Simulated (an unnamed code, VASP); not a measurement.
# ZnF2 in VASP and in the unnamed code

```
Zn F
1.0
     4.71943    0.00000    0.00000
     0.00000    4.71943    0.00000
     0.00000    0.00000    3.14401
Zn F
2 4
Direct
  0.00000 0.00000 0.00000
  0.50000 0.50000 0.50000
  0.30350 0.30350 0.00000
  0.19650 0.80350 0.50000
  0.69650 0.69650 0.00000
  0.80350 0.19650 0.50000
```

Alike in both runs: task relaxation of cell and atoms; functional PBE; k mesh 6 × 6 × 10; occupations gaussian, width 0.05 eV; no spin polarisation.

```csv
,VASP,unnamed code
version,VASP 6.6.1,unnamed code
potentials or method,"VASP PAW PBE potentials, release 64 (Zn, F)","scalar-relativistic, plane waves, PAW"
plane-wave cutoff (eV),600,420
valence electrons in the cell,52,52
```

|  | VASP | unnamed code | unnamed code less VASP |
| --- | --- | --- | --- |
| gap on the k mesh at the Fermi level, each at its own relaxed structure (eV) | 3.44 | 3.52 | +0.079 |
| relaxed volume (Å³/atom) | 12.25 | 12.19 | -0.052 |
| relaxed length of the cell vector where the two differ most in proportion (Å) | 3.186 | 3.176 | -0.0102 |

Run times:

- unnamed code: 14 s of wall time on 4 threads of an Arm Neoverse V2, started by `dft run input.yaml --threads 4 --pin off --max-ram 7168MiB --backend cpu --events-out ev --progress --plain --runs-dir out`.

Each run was timed once on a shared host, so it is rough. The unnamed code's time covers its whole relaxation, of 9 steps. The unnamed code was a development build. These times show the scale of the cost.
